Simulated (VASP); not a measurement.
# Ga12P12H2N in VASP: single point with PBE+D3(BJ)

Aim: the single point of Ga12P12H2N with PBE+D3(BJ).

Program: VASP 6.6.1. These are calculated values, not measurements. Logs are shortened: lines on timing, memory, paths and dates and some standing lists are left out, and cuts for length are marked.

## (1) The cell of the first run

The cell holds a slab with vacuum, 27 atoms: a = 7.710 Å, b = 7.710 Å, c = 20.082 Å, α = 90.00°, β = 90.00°, γ = 60.00°.

## (2) Single point, PBE+D3(BJ)

The input, INCAR:

```
SYSTEM = Ga12P12H2N
ALGO = Normal
EDIFF = 1E-6
ENCUT = 520
GGA = PE
GGA_COMPAT = .FALSE.
ISIF = 2
ISMEAR = -1
IVDW = 12
LASPH = .TRUE.
LCHARG = .FALSE.
LREAL = .FALSE.
LWAVE = .FALSE.
NBANDS = 130
NELM = 120
NELMDL = -8
PREC = Accurate
SIGMA = 0.15
```

The input, KPOINTS:

```
k-points
0
G
  2 2 1
  0 0 0
```

The input, POSCAR:

```
Ga12P12H2N
1.0
    7.7097620000      0.0000000000      0.0000000000
    3.8548810000      6.6768500000      0.0000000000
    0.0000000000      0.0000000000     20.0818690000
Ga P N H
12 12 1 2
Direct
    0.0000000000      0.0000000000      0.0497961619
   -0.0000033809      0.4999962557      0.0497961619
    0.5000024644      0.0000000000      0.0497961619
    0.4999990835      0.4999962557      0.0497961619
    0.6657406429      0.6654934587      0.2119723020
    0.6659068325      0.1677138171      0.2123706713
    0.1679604084      0.6661075208      0.2110361341
    0.1651872618      0.1669949153      0.2115141773
    0.3417146133      0.3263814523      0.3694128271
    0.3393143551      0.8312752271      0.3687405789
    0.8226809284      0.3327017980      0.3665893847
    0.8232876917      0.8380149322      0.3710461412
    0.1666620376      0.1666654186      0.0889807617
    0.1666716273      0.6666616743      0.0889807617
    0.6666645020      0.1666654186      0.0889807617
    0.6666740917      0.6666616743      0.0889807617
    0.8361797374      0.8291185215      0.2519934773
    0.8324493413      0.3338400593      0.2494040769
    0.3315666911      0.8346301025      0.2505294701
    0.3298844358      0.3345290069      0.2510871872
    0.4948067656      0.5029617260      0.4067898262
    0.4979800704      0.9991987239      0.4076164425
    1.0022769668      0.4916839528      0.4082886907
    1.0037593257      0.9913806660      0.4040360984
    0.9835278226      0.3249736028      0.4473438204
    0.8790107902      0.3672839737      0.4854777212
    1.0959999342      0.1879179553      0.4646031702
```

Potentials or basis: VASP PAW PBE potentials, release 64 (Ga_d, P, N, H).

On the command line:

```
$ cat potpaw_PBE.64/Ga_d/POTCAR potpaw_PBE.64/P/POTCAR potpaw_PBE.64/N/POTCAR potpaw_PBE.64/H/POTCAR > POTCAR
$ mpirun -np 1 vasp_std > vasp.out
```

OUTCAR:

```text
SYSTEM = Ga12P12H2N
   EDIFF = 1E-6
   ENCUT = 520
   GGA = PE
   ISIF = 2
   ISMEAR = -1
   IVDW = 12
   LASPH = .TRUE.
   LREAL = .FALSE.
   NELM = 120
   NELMDL = -8
   PREC = Accurate
 IVDW          = 12

 ion  position               nearest neighbor table
   1  0.000  0.000  0.050-  13 2.36  15 2.36  14 2.36
   2  1.000  0.500  0.050-  16 2.36  13 2.36  14 2.36
   3  0.500  0.000  0.050-  15 2.36  16 2.36  13 2.36
   4  0.500  0.500  0.050-  14 2.36  15 2.36  16 2.36
   5  0.666  0.665  0.212-  18 2.34  19 2.36  17 2.37  16 2.47
   6  0.666  0.168  0.212-  18 2.34  20 2.37  17 2.40  15 2.48
   7  0.168  0.666  0.211-  19 2.36  20 2.36  17 2.36  14 2.45
   8  0.165  0.167  0.212-  18 2.35  19 2.35  20 2.36  13 2.46
   9  0.342  0.326  0.369-  22 2.32  21 2.33  20 2.38  23 2.40
  10  0.339  0.831  0.369-  22 2.32  21 2.32  24 2.35  19 2.37
  11  0.823  0.333  0.367-  25 2.02  21 2.33  18 2.35  24 2.40  23 2.41
  12  0.823  0.838  0.371-  22 2.29  24 2.33  17 2.39  23 2.43
  13  0.167  0.167  0.089-   1 2.36   2 2.36   3 2.36   8 2.46
  14  0.167  0.667  0.089-   4 2.36   1 2.36   2 2.36   7 2.45
  15  0.667  0.167  0.089-   3 2.36   4 2.36   1 2.36   6 2.48
  16  0.667  0.667  0.089-   2 2.36   3 2.36   4 2.36   5 2.47
  17  0.836  0.829  0.252-   7 2.36   5 2.37  12 2.39   6 2.40
  18  0.832  0.334  0.249-   5 2.34   6 2.34   8 2.35  11 2.35
  19  0.332  0.835  0.251-   8 2.35   7 2.36   5 2.36  10 2.37
  20  0.330  0.335  0.251-   7 2.36   8 2.36   6 2.37   9 2.38
  21  0.495  0.503  0.407-  10 2.32   9 2.33  11 2.33
  22  0.498  0.999  0.408-  12 2.29   9 2.32  10 2.32
  23  0.002  0.492  0.408-  25 1.57   9 2.40  11 2.41  12 2.43
  24  0.004  0.991  0.404-  12 2.33  10 2.35  11 2.40
  25  0.984  0.325  0.447-  27 1.04  26 1.04  23 1.57  11 2.02
  26  0.879  0.367  0.485-  25 1.04
  27  0.096  0.188  0.465-  25 1.04

  LATTYP: Found a hexagonal cell.
 ALAT       =     7.7097622173
 C/A-ratio  =     2.6047326019

  Lattice vectors:

 A1 = (  -3.8548810000,  -6.6768500000,   0.0000000000)
 A2 = (   7.7097620000,   0.0000000000,   0.0000000000)
 A3 = (   0.0000000000,   0.0000000000,  20.0818690000)

Analysis of symmetry for initial positions (statically):
=====================================================================
 Subroutine PRICEL returns:
 Original cell was already a primitive cell.

 Routine SETGRP: Setting up the symmetry group for a
 hexagonal supercell.

 Subroutine GETGRP returns: Found  1 space group operations
 (whereof  1 operations were pure point group operations)
 out of a pool of 24 trial point group operations.

The static configuration has the point symmetry C_1 .

Analysis of symmetry for dynamics (positions and initial velocities):
=====================================================================
 Subroutine PRICEL returns:
 Original cell was already a primitive cell.

 Routine SETGRP: Setting up the symmetry group for a
 hexagonal supercell.

 Subroutine GETGRP returns: Found  1 space group operations
 (whereof  1 operations were pure point group operations)
 out of a pool of 24 trial point group operations.

The dynamic configuration has the point symmetry C_1 .

 Subroutine INISYM returns: Found  1 space group operations
 (whereof  1 operations are pure point group operations),
 and found     1 'primitive' translations

----------------------------------------------------------------------------------------

                                     Primitive cell

  volume of cell :    1033.7529

  direct lattice vectors                    reciprocal lattice vectors
     7.709762000  0.000000000  0.000000000     0.129705690 -0.074885612  0.000000000
     3.854881000  6.676850000  0.000000000     0.000000000  0.149771224  0.000000000
     0.000000000  0.000000000 20.081869000     0.000000000  0.000000000  0.049796162

  length of vectors
     7.709762000  7.709762217 20.081869000     0.149771229  0.149771224  0.049796162

  position of ions in fractional coordinates (direct lattice)
     0.000000000  0.000000000  0.049796162
     0.999996619  0.499996256  0.049796162
     0.500002464  0.000000000  0.049796162
     0.499999084  0.499996256  0.049796162
     0.665740643  0.665493459  0.211972302
     0.665906832  0.167713817  0.212370671
[... 19 lines left out ...]
     0.879010790  0.367283974  0.485477721
     0.095999934  0.187917955  0.464603170

  ion indices of the primitive-cell ions
   primitive index   ion index
                 1           1
                 2           2
                 3           3
                 4           4
                 5           5
                 6           6
[... 19 lines left out ...]
                26          26
                27          27

----------------------------------------------------------------------------------------

 KPOINTS: k-points

Automatic generation of k-mesh.
 Grid dimensions read from file:
 generate k-points for:    2    2    1

 Generating k-lattice:

  Cartesian coordinates                     Fractional coordinates (reciprocal lattice)
     0.064852845 -0.037442806  0.000000000     0.500000000  0.000000000  0.000000000
     0.000000000  0.074885612  0.000000000     0.000000000  0.500000000  0.000000000
     0.000000000  0.000000000  0.049796162     0.000000000  0.000000000  1.000000000

  Length of vectors
     0.074885614  0.074885612  0.049796162

  Shift w.r.t. Gamma in fractional coordinates (k-lattice)
     0.000000000  0.000000000  0.000000000

 Subroutine IBZKPT returns following result:
 ===========================================

 Found      4 irreducible k-points:

 Following reciprocal coordinates:
            Coordinates               Weight
  0.000000  0.000000  0.000000      1.000000
  0.500000  0.000000  0.000000      1.000000
  0.500000  0.500000  0.000000      1.000000
  0.000000  0.500000  0.000000      1.000000
   k-points           NKPTS =      4   k-points in BZ     NKDIM =      4   number of bands    NBANDS=    130
   number of dos      NEDOS =    301   number of ions     NIONS =     27
   total plane-waves  NPLWV = 540000
   dimension x,y,z NGX =    60 NGY =   60 NGZ =  150
   dimension x,y,z NGXF=   120 NGYF=  120 NGZF=  300
   ions per type =              12  12   1   2
   NGX,Y,Z   is equivalent  to a cutoff of  12.94, 12.94, 12.42 a.u.
   NGXF,Y,Z  is equivalent  to a cutoff of  25.88, 25.88, 24.84 a.u.
 SYSTEM =  Ga12P12H2N
   PREC   = accura    normal or accurate (medium, high low for compatibility)
   ISTART =      0    job   : 0-new  1-cont  2-samecut
   ICHARG =      2    charge: 1-file 2-atom 10-const
   ISPIN  =      1    spin polarized calculation?
   LNONCOLLINEAR =      F non collinear calculations
   LSORBIT =      F    spin-orbit coupling
   LASPH  =      T    aspherical Exc in radial PAW
   ENCUT  =  520.0 eV  38.22 Ry    6.18 a.u.  14.34 14.34 37.34*2*pi/ulx,y,z
   NELM   =    120;   NELMIN=  2; NELMDL= -8     # of ELM steps
   EDIFF  = 0.1E-05   stopping-criterion for ELM
   LREAL  =      F    real-space projection
   EDIFFG = 0.1E-04   stopping-criterion for IOM
   NSW    =      0    number of steps for IOM
   IBRION =     -1    ionic relax: 0-MD 1-quasi-New 2-CG
   NFREE  =      0    steps in history (QN), initial steepest desc. (CG)
   ISIF   =      2    stress and relaxation
   ISYM   =      2    0-nonsym 1-usesym 2-fastsym
   POTIM  = 0.5000    time-step for ionic-motion
   TEBEG  =    0.0;   TEEND  =   0.0 temperature during run
   PSTRESS=    0.0 pullay stress
   NELECT =     223.0000    total number of electrons
   NUPDOWN=      -1.0000    fix difference up-down
   EMIN   =  10.00;   EMAX   =-10.00  energy-range for DOS
   EFERMI =   0.00;   METHOD = LEGACY
   ISMEAR =    -1;   SIGMA  =   0.15  broadening in eV -4-tet -1-fermi 0-gaus
   EFERMI_NEDOS =   21; number of points for ismear=-14 and -15
   IALGO  =     38    algorithm
   IMIX   =      4    mixing-type and parameters
     AMIX     =   0.40;   BMIX     =  1.00
     AMIX_MAG =   1.60;   BMIX_MAG =  1.00
  volume/ion in A,a.u.               =      38.29       258.37
  Fermi-wavevector in a.u.,A,eV,Ry     =   0.981833  1.855395 13.115958  0.963996
  Thomas-Fermi vector in A             =   2.112869
   LORBIT       =      0    0 simple, 1 ext, 2 COOP (PROOUT), +10 PAW based schemes
   GGA     = PE    functional components
   LHFCALC =     F    Hartree Fock is set to
   AEXX    =    0.0000 exact exchange contribution
   IVDW    =    12    specifies the selected vdW correction
   LEPSILON=     F    determine dielectric tensor
   LRPA    =     F    only Hartree local field effects (RPA)
 non-spin polarized calculation
  energy-cutoff  :      520.00
  volume of cell :     1033.75
 maximum number of plane-waves:     27838
 NGX is ok and might be reduce to    60

 number of electron     223.0000006 magnetization

 Free energy of the ion-electron system (eV)
  ---------------------------------------------------
  ext. energy  EPLUGINS =         0.00000000
  ---------------------------------------------------
  free energy    TOTEN  =      -114.74804787 eV

  energy without entropy =     -113.97389516  energy(sigma->0) =     -114.36097152

 E-fermi :   0.3468     XC(G=0):  -5.5006

 val. band max:        0.3375644542   @ k =   0.0000   0.5000   0.0000
 cond. band min:       0.3708284220   @ k =   0.0000   0.0000   0.0000
 fundamental gap:      0.0332639678
 Fermi energy:         0.3468436954

 k-point     1 :       0.0000    0.0000    0.0000
  band No.  band energies     occupation
      1     -19.7110      2.00000
      2     -15.0435      2.00000
      3     -15.0414      2.00000
      4     -15.0407      2.00000
      5     -15.0075      2.00000
      6     -14.9479      2.00000
[... 115 lines left out ...]
    122       2.3441      0.00000
    123       2.3889      0.00000

 k-point     2 :       0.5000    0.0000    0.0000
  band No.  band energies     occupation
      1     -19.7107      2.00000
      2     -15.0351      2.00000
      3     -15.0340      2.00000
      4     -15.0182      2.00000
      5     -15.0179      2.00000
      6     -14.9525      2.00000
[... 115 lines left out ...]
    122       2.9671      0.00000
    123       3.0837      0.00000

 k-point     3 :       0.5000    0.5000    0.0000
  band No.  band energies     occupation
      1     -19.7105      2.00000
      2     -15.0348      2.00000
      3     -15.0337      2.00000
      4     -15.0189      2.00000
      5     -15.0180      2.00000
      6     -14.9526      2.00000
[... 115 lines left out ...]
    122       3.0113      0.00000
    123       3.0525      0.00000

 k-point     4 :       0.0000    0.5000    0.0000
  band No.  band energies     occupation
      1     -19.7106      2.00000
      2     -15.0359      2.00000
      3     -15.0330      2.00000
      4     -15.0196      2.00000
      5     -15.0167      2.00000
      6     -14.9524      2.00000
[... 115 lines left out ...]
    122       2.9926      0.00000
    123       3.0825      0.00000
 [bands above 123 left out]

------------------------ aborting loop because EDIFF is reached ----------------------------------------

 Edisp (eV)   -6.07791

 E8    (eV) :    -2.6230

  FORCE on cell =-STRESS in cart. coord.  units (eV):
  Direction    XX          YY          ZZ          XY          YZ          ZX
  --------------------------------------------------------------------------------------
  -------------------------------------------------------------------------------------
  Total       5.41501     6.96523     5.12591     4.64762    -1.17612    -0.13838
  in kB       8.39254    10.79517     7.94446     7.20319    -1.82283    -0.21447
  external pressure =        9.04 kB  Pullay stress =        0.00 kB

 VOLUME and BASIS-vectors are now :
 -----------------------------------------------------------------------------
  energy-cutoff  :      520.00
  volume of cell :     1033.75
      direct lattice vectors                 reciprocal lattice vectors
     7.709762000  0.000000000  0.000000000     0.129705690 -0.074885612  0.000000000
     3.854881000  6.676850000  0.000000000     0.000000000  0.149771224  0.000000000
     0.000000000  0.000000000 20.081869000     0.000000000  0.000000000  0.049796162

 POSITION                                       TOTAL-FORCE (eV/Angst)
 -----------------------------------------------------------------------------------
      0.00000      0.00000      1.00000         0.032751      0.003594      0.387042
      9.63716      3.33840      1.00000        -0.012073     -0.001476      0.416017
      3.85490      0.00000      1.00000        -0.012168     -0.005927      0.391073
      5.78230      3.33840      1.00000         0.023543      0.031809      0.374284
      7.69810      4.44340      4.25680         0.011564      0.278624     -0.001036
      5.78050      1.11980      4.26480        -0.268413     -0.167674      0.113747
[... 19 lines left out ...]
      8.19280      2.45230      9.74930        -0.022577      0.131043     -0.330928
      1.46454      1.25470      9.33010         0.654508     -0.089555     -0.432499
 -----------------------------------------------------------------------------------
    total drift:                               -0.000663     -0.000041      0.001930

  FREE ENERGIE OF THE ION-ELECTRON SYSTEM (eV)
  ---------------------------------------------------
  free  energy   TOTEN  =      -120.8259564678 eV

  energy  without entropy=     -120.0518037586  energy(sigma->0) =     -120.43888011
```

Run time: 83 min. Hardware: 1 thread of Intel Xeon 8259CL, shared host; peak memory 1.2 GiB.

Results:

| Property | Result |
| --- | --- |
| Free energy | -120.8260 eV |
| Largest force | 7.040 eV/Å |
| Band gap on the k mesh | zero (an odd number of electrons rules out a gap without spin polarisation) |
| Dispersion energy per atom | -0.225 eV |

Forces in eV/Å, atoms in the order of the input:
```
Ga   0.033  0.004  0.387
Ga  -0.012 -0.001  0.416
Ga  -0.012 -0.006  0.391
Ga   0.024  0.032  0.374
Ga   0.012  0.279 -0.001
Ga  -0.268 -0.168  0.114
Ga   0.013  0.013  0.161
Ga   0.120 -0.093  0.014
Ga   0.179 -0.015 -0.020
Ga  -0.191 -0.027  0.012
Ga  -1.775 -0.612 -1.221
Ga  -0.057  0.593  0.239
P   -0.019  0.012 -0.272
P   -0.017 -0.005 -0.261
P    0.006 -0.022 -0.072
P    0.012 -0.036 -0.237
P   -0.115 -0.136 -0.541
P    0.230 -0.013 -0.630
P    0.049 -0.056 -0.705
P    0.067 -0.035 -0.627
P    0.329 -0.046  0.464
P   -0.246  0.041  0.590
P    4.171  3.750 -3.717
P   -0.554 -0.694 -0.001
N   -2.610 -2.800  5.908
H   -0.023  0.131 -0.331
H    0.655 -0.090 -0.432
```

Caveat: the k points lie up to 0.47 Å⁻¹ apart, too coarse for converged energies and pressures of a metal; there is no dipole correction, which matters where the two faces differ; an odd number of electrons without spin polarisation forces a metal; a magnetic or distorted state may lie lower.

The gap in the log of VASP goes by the Fermi energy; the results here count the filled bands.